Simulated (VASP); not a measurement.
# Li (R-3m) in VASP: further runs

The runs below take Li through single point, with PBEsol.

Everything below comes from runs of VASP 6.6.1. Logs are shortened: lines on timing, memory, paths and dates and some standing lists are left out, and cuts for length are marked.

## Step 1: The cell of the first run

It takes space group R-3m (No. 166, trigonal). Conventional cell: a = 5.071 Å, b = 5.071 Å, c = 2.888 Å, α = 90.00°, β = 90.00°, γ = 120.00°. Within 3.8 Å of Li (site symmetry -3m) lie 14 Li at 2.89 to 3.50 Å.

## Step 2: Single point, PBEsol

The input, INCAR:

```
SYSTEM = Li
PREC = Accurate
ENCUT = 520
EDIFF = 1E-7
ISMEAR = 0
SIGMA = 0.15
LREAL = .False.
LASPH = .True.
NELM = 100
ALGO = Fast
ISIF = 2
LWAVE = .False.
LCHARG = .False.
GGA = PS
NBANDS = 8
```

The input, KPOINTS:

```
Automatic mesh
0
Gamma
  22 22 22
  0 0 0
```

The input, POSCAR:

```
Li
1.0
   -1.8346822244      1.7510159341      1.7510159341
    1.7510159341     -1.8346822244      1.7510159341
    1.7510159341      1.7510159341     -1.8346822244
Li
1
Direct
    0.0000000000      0.0000000000      0.0000000000
```

Potentials or basis: VASP PAW PBE potentials, release 64 (Li_sv).

Started as:

```
cat potpaw_PBE.64/Li_sv/POTCAR > POTCAR
mpirun -np 1 vasp_std > vasp.out
```

OUTCAR:

```text
SYSTEM = Li
   PREC = Accurate
   ENCUT = 520
   EDIFF = 1E-7
   ISMEAR = 0
   LREAL = .False.
   LASPH = .True.
   NELM = 100
   ISIF = 2
   GGA = PS

 ion  position               nearest neighbor table
   1  0.000  0.000  0.000-

  LATTYP: Found a trigonal (rhomboedric) cell.
 ALAT       =     3.0819105223
 COS(alpha) =    -0.3536531715

  Lattice vectors:

 A1 = (  -1.8346822244,   1.7510159341,   1.7510159341)
 A2 = (   1.7510159341,  -1.8346822244,   1.7510159341)
 A3 = (   1.7510159341,   1.7510159341,  -1.8346822244)

Analysis of symmetry for initial positions (statically):
=====================================================================
 Subroutine PRICEL returns:
 Original cell was already a primitive cell.

 Routine SETGRP: Setting up the symmetry group for a
 trigonal (rhombohedral) supercell.

 Subroutine GETGRP returns: Found 12 space group operations
 (whereof 12 operations were pure point group operations)
 out of a pool of 12 trial point group operations.

The static configuration has the point symmetry D_3d.

Analysis of symmetry for dynamics (positions and initial velocities):
=====================================================================
 Subroutine PRICEL returns:
 Original cell was already a primitive cell.

 Routine SETGRP: Setting up the symmetry group for a
 trigonal (rhombohedral) supercell.

 Subroutine GETGRP returns: Found 12 space group operations
 (whereof 12 operations were pure point group operations)
 out of a pool of 12 trial point group operations.

The dynamic configuration has the point symmetry D_3d.

 Subroutine INISYM returns: Found 12 space group operations
 (whereof 12 operations are pure point group operations),
 and found     1 'primitive' translations

----------------------------------------------------------------------------------------

                                     Primitive cell

  volume of cell :      21.4375

  direct lattice vectors                    reciprocal lattice vectors
    -1.834682224  1.751015934  1.751015934     0.013994265  0.292879982  0.292879982
     1.751015934 -1.834682224  1.751015934     0.292879982  0.013994265  0.292879982
     1.751015934  1.751015934 -1.834682224     0.292879982  0.292879982  0.013994265

  length of vectors
     3.081910522  3.081910522  3.081910522     0.414431185  0.414431185  0.414431185

  position of ions in fractional coordinates (direct lattice)
     0.000000000  0.000000000  0.000000000

  ion indices of the primitive-cell ions
   primitive index   ion index
                 1           1

----------------------------------------------------------------------------------------

 KPOINTS: Automatic mesh

Automatic generation of k-mesh.
 Grid dimensions read from file:
 generate k-points for:   22   22   22

 Generating k-lattice:

  Cartesian coordinates                     Fractional coordinates (reciprocal lattice)
     0.000636103  0.013312726  0.013312726     0.045454545  0.000000000  0.000000000
     0.013312726  0.000636103  0.013312726     0.000000000  0.045454545  0.000000000
     0.013312726  0.013312726  0.000636103     0.000000000  0.000000000  0.045454545

  Length of vectors
     0.018837781  0.018837781  0.018837781

  Shift w.r.t. Gamma in fractional coordinates (k-lattice)
     0.000000000  0.000000000  0.000000000

 Subroutine IBZKPT returns following result:
 ===========================================

 Found   1024 irreducible k-points:

 Following reciprocal coordinates:
            Coordinates               Weight
  0.000000  0.000000  0.000000      1.000000
  0.045455 -0.000000 -0.000000      6.000000
  0.090909 -0.000000 -0.000000      6.000000
  0.136364 -0.000000 -0.000000      6.000000
  0.181818  0.000000  0.000000      6.000000
  0.227273 -0.000000 -0.000000      6.000000
[... 16 lines left out ...]
  0.500000  0.045455 -0.000000     12.000000
 -0.454545  0.045455  0.000000     12.000000
 [... further k-points ...]
   k-points           NKPTS =   1024   k-points in BZ     NKDIM =   1024   number of bands    NBANDS=      8
   number of dos      NEDOS =    301   number of ions     NIONS =      1
   total plane-waves  NPLWV =  13824
   dimension x,y,z NGX =    24 NGY =   24 NGZ =   24
   dimension x,y,z NGXF=    48 NGYF=   48 NGZF=   48
   ions per type =               1
   NGX,Y,Z   is equivalent  to a cutoff of  12.95, 12.95, 12.95 a.u.
   NGXF,Y,Z  is equivalent  to a cutoff of  25.89, 25.89, 25.89 a.u.
 SYSTEM =  Li
   PREC   = accura    normal or accurate (medium, high low for compatibility)
   ISTART =      0    job   : 0-new  1-cont  2-samecut
   ICHARG =      2    charge: 1-file 2-atom 10-const
   ISPIN  =      1    spin polarized calculation?
   LNONCOLLINEAR =      F non collinear calculations
   LSORBIT =      F    spin-orbit coupling
   LASPH  =      T    aspherical Exc in radial PAW
   ENCUT  =  520.0 eV  38.22 Ry    6.18 a.u.   5.73  5.73  5.73*2*pi/ulx,y,z
   NELM   =    100;   NELMIN=  2; NELMDL= -5     # of ELM steps
   EDIFF  = 0.1E-06   stopping-criterion for ELM
   LREAL  =      F    real-space projection
   EDIFFG = 0.1E-05   stopping-criterion for IOM
   NSW    =      0    number of steps for IOM
   IBRION =     -1    ionic relax: 0-MD 1-quasi-New 2-CG
   NFREE  =      0    steps in history (QN), initial steepest desc. (CG)
   ISIF   =      2    stress and relaxation
   ISYM   =      2    0-nonsym 1-usesym 2-fastsym
   POTIM  = 0.5000    time-step for ionic-motion
   TEBEG  =    0.0;   TEEND  =   0.0 temperature during run
   PSTRESS=    0.0 pullay stress
   NELECT =       3.0000    total number of electrons
   NUPDOWN=      -1.0000    fix difference up-down
   EMIN   =  10.00;   EMAX   =-10.00  energy-range for DOS
   EFERMI =   0.00;   METHOD = LEGACY
   ISMEAR =     0;   SIGMA  =   0.15  broadening in eV -4-tet -1-fermi 0-gaus
   EFERMI_NEDOS =   21; number of points for ismear=-14 and -15
   IALGO  =     68    algorithm
   IMIX   =      4    mixing-type and parameters
     AMIX     =   0.40;   BMIX     =  1.00
     AMIX_MAG =   1.60;   BMIX_MAG =  1.00
  volume/ion in A,a.u.               =      21.44       144.67
  Fermi-wavevector in a.u.,A,eV,Ry     =   0.849944  1.606162  9.828924  0.722406
  Thomas-Fermi vector in A             =   1.965845
   LORBIT       =      0    0 simple, 1 ext, 2 COOP (PROOUT), +10 PAW based schemes
   GGA     = PS    functional components
   LHFCALC =     F    Hartree Fock is set to
   AEXX    =    0.0000 exact exchange contribution
   IVDW    =     0    specifies the selected vdW correction
   LEPSILON=     F    determine dielectric tensor
   LRPA    =     F    only Hartree local field effects (RPA)
 non-spin polarized calculation
 RMM-DIIS sequential band-by-band and
 Gauss-broadening in eV      SIGMA  =   0.15
  energy-cutoff  :      520.00
  volume of cell :       21.44
 maximum number of plane-waves:       592
   NGX = 11   NGY = 11   NGZ = 11

 number of electron       3.0000005 magnetization

 Free energy of the ion-electron system (eV)
  ---------------------------------------------------
  ext. energy  EPLUGINS =         0.00000000
  ---------------------------------------------------
  free energy    TOTEN  =        -1.96052244 eV

  energy without entropy =       -1.95489517  energy(sigma->0) =       -1.95770880

 E-fermi :   0.4845     XC(G=0):  -6.8824

 val. band max:        0.4702304973   @ k =  -0.2727  -0.3182   0.2273
 cond. band min:       0.4870027620   @ k =   0.2727   0.1364   0.0909
 fundamental gap:      0.0167722647
 Fermi energy:         0.4844656933

 k-point     1 :       0.0000    0.0000    0.0000
  band No.  band energies     occupation
      1     -45.5474      2.00000
      2      -3.0047      2.00000
      3      13.9920      0.00000
      4      13.9920      0.00000
      5      15.4053      0.00000
      6      18.4766      0.00000
      7      18.4766      0.00000
      8      18.8784      0.00000

 k-point     2 :       0.0455   -0.0000   -0.0000
  band No.  band energies     occupation
      1     -45.5470      2.00000
      2      -2.9644      2.00000
      3      13.8542      0.00000
      4      13.9448      0.00000
      5      15.0735      0.00000
      6      18.0157      0.00000
      7      18.6217      0.00000
      8      19.0055      0.00000

 k-point     3 :       0.0909   -0.0000   -0.0000
  band No.  band energies     occupation
      1     -45.5458      2.00000
      2      -2.8434      2.00000
      3      13.4790      0.00000
      4      13.7996      0.00000
      5      14.2283      0.00000
      6      17.3803      0.00000
      7      17.9111      0.00000
      8      19.0158      0.00000

 k-point     4 :       0.1364   -0.0000   -0.0000
  band No.  band energies     occupation
      1     -45.5439      2.00000
      2      -2.6418      2.00000
      3      12.9410      0.00000
      4      13.0466      0.00000
      5      13.5580      0.00000
      6      16.7541      0.00000
      7      17.0524      0.00000
      8      18.5351      0.00000

 k-point     5 :       0.1818    0.0000    0.0000
  band No.  band energies     occupation
      1     -45.5416      2.00000
      2      -2.3595      2.00000
      3      11.6178      0.00000
      4      12.3985      0.00000
      5      13.2447      0.00000
      6      16.1018      0.00000
      7      16.5782      0.00000
      8      18.3533      0.00000

 k-point     6 :       0.2273   -0.0000   -0.0000
  band No.  band energies     occupation
      1     -45.5388      2.00000
      2      -1.9969      2.00000
      3      10.1598      0.00000
      4      11.8484      0.00000
      5      12.9018      0.00000
      6      15.4565      0.00000
      7      16.3532      0.00000
      8      18.4759      0.00000

 k-point     7 :       0.2727   -0.0000   -0.0000
  band No.  band energies     occupation
      1     -45.5360      2.00000
      2      -1.5558      2.00000
      3       8.7334      0.00000
      4      11.3543      0.00000
      5      12.5693      0.00000
      6      14.8675      0.00000
      7      16.2828      0.00000
      8      18.8195      0.00000
[... 133 lines left out ...]
 k-point    20 :       0.3636    0.0455   -0.0000
  band No.  band energies     occupation
      1     -45.5294      2.00000
      2      -0.1031      2.00000
      3       5.5562      0.00000
      4      10.3571      0.00000
      5      11.7260      0.00000
      6      14.1336      0.00000
      7      16.4236      0.00000
      8      20.3080      0.00000

 k-point    21 :       0.4091    0.0455   -0.0000
  band No.  band energies     occupation
      1     -45.5280      2.00000
      2       0.4939      0.92884
      3       4.5803      0.00000
      4      10.1490      0.00000
      5      11.4903      0.00000
      6      14.0067      0.00000
      7      16.5669      0.00000
      8      20.9918      0.00000

 k-point    22 :       0.4545    0.0455   -0.0000
  band No.  band energies     occupation
      1     -45.5273      2.00000
      2       0.9280      0.00003
      3       3.9579      0.00000
      4      10.0371      0.00000
      5      11.3341      0.00000
      6      13.9863      0.00000
      7      16.6647      0.00000
      8      21.5396      0.00000

 k-point    23 :       0.5000    0.0455   -0.0000
  band No.  band energies     occupation
      1     -45.5274      2.00000
      2       0.9065      0.00007
      3       3.9834      0.00000
      4      10.0211      0.00000
      5      11.2630      0.00000
      6      14.0692      0.00000
      7      16.6944      0.00000
      8      21.5078      0.00000

 k-point    24 :      -0.4545    0.0455    0.0000
  band No.  band energies     occupation
      1     -45.5283      2.00000
      2       0.4483      1.26684
      3       4.6376      0.00000
      4      10.0994      0.00000
      5      11.2795      0.00000
      6      14.2517      0.00000
      7      16.6574      0.00000
      8      20.9428      0.00000

 [... further k-points ...]

------------------------ aborting loop because EDIFF is reached ----------------------------------------

  FORCE on cell =-STRESS in cart. coord.  units (eV):
  Direction    XX          YY          ZZ          XY          YZ          ZX
  --------------------------------------------------------------------------------------
  -------------------------------------------------------------------------------------
  Total       -0.1058425     -0.1058425     -0.1058425      0.0794043      0.0794043      0.0794043
  in kB       -7.9103658     -7.9103658     -7.9103658      5.9344536      5.9344536      5.9344536
  external PRESSURE =      -7.9103658 kB  Pullay stress =       0.0000000 kB

 VOLUME and BASIS-vectors are now :
 -----------------------------------------------------------------------------
  energy-cutoff  :      520.00
  volume of cell :       21.44
      direct lattice vectors                 reciprocal lattice vectors
    -1.834682224  1.751015934  1.751015934     0.013994265  0.292879982  0.292879982
     1.751015934 -1.834682224  1.751015934     0.292879982  0.013994265  0.292879982
     1.751015934  1.751015934 -1.834682224     0.292879982  0.292879982  0.013994265

 POSITION                                       TOTAL-FORCE (eV/Angst)
 -----------------------------------------------------------------------------------
      0.00000      0.00000      0.00000         0.000000      0.000000     -0.000000
 -----------------------------------------------------------------------------------
    total drift:                                0.000000      0.000000     -0.000000

  FREE ENERGIE OF THE ION-ELECTRON SYSTEM (eV)
  ---------------------------------------------------
  free  energy   TOTEN  =        -1.9605224382 eV

  energy  without entropy=       -1.9548951683  energy(sigma->0) =       -1.95770880
```

Wall time 98 s (1 thread of Intel Xeon Platinum 8375C at 2.90GHz (Ice Lake), shared host); peak memory 0.25 GiB.

Results:

```yaml
Free_energy: -1.9605 eV
Band_gap_on_the_k_mesh: zero (an odd number of electrons rules out a gap without spin polarisation)
```

Caveat: the cutoff is under 1.25 times the usual one of these potentials, so pressure, stress and relaxed cells hold a basis-set (Pulay) error; the PAW data sets were made with another functional, which shifts forces and pressure a little.

## Step 3: Single point, PBEsol

The input, INCAR:

```
PREC = Accurate ; ENCUT = 520
EDIFF = 1E-7 ; ISMEAR = 0
SIGMA = 0.15 ; LREAL = False
LASPH = True ; NELM = 60
ALGO = Fast ; ISIF = 2
LWAVE = False ; LCHARG = False
GGA = PS ; NBANDS = 8
```

The input, KPOINTS:

```
regular mesh
0
Gamma
  22 22 22
```

The input, POSCAR:

```
Li
1.0
   -1.6601922936      1.7511617343      1.7511617343
    1.7511617343     -1.6601922936      1.7511617343
    1.7511617343      1.7511617343     -1.6601922936
Li
1
Direct
    0.0000000000      0.0000000000      0.0000000000
```

Potentials or basis: VASP PAW PBE potentials, release 64 (Li_sv).

Started as:

```
cat potpaw_PBE.64/Li_sv/POTCAR > POTCAR
mpirun -np 1 vasp_std > vasp.out
```

It took 88 s on 1 thread of Intel Xeon Platinum 8375C at 2.90GHz (Ice Lake), shared host; peak memory 0.25 GiB.

It converged, with:

| Property | Result |
| --- | --- |
| Free energy | -1.9610 eV |
| Band gap on the k mesh | zero (an odd number of electrons rules out a gap without spin polarisation) |

Levels at points of the mesh, in eV from the Fermi level:
```tsv
k point	band 1	band 2	band 3	band 4	band 5
(0.00, 0.00, 0.00)	-46.02	-3.48	13.29	14.27	14.27
(0.50, 0.00, 0.00)	-46.01	0.05	2.80	10.36	11.66
(0.50, 0.50, 0.00)	-46.00	0.48	3.40	9.16	11.75
(0.50, 0.50, 0.50)	-45.99	5.21	5.21	5.65	7.55
```

Caveat: the cutoff is under 1.25 times the usual one of these potentials, so pressure, stress and relaxed cells hold a basis-set (Pulay) error; the PAW data sets were made with another functional, which shifts forces and pressure a little.
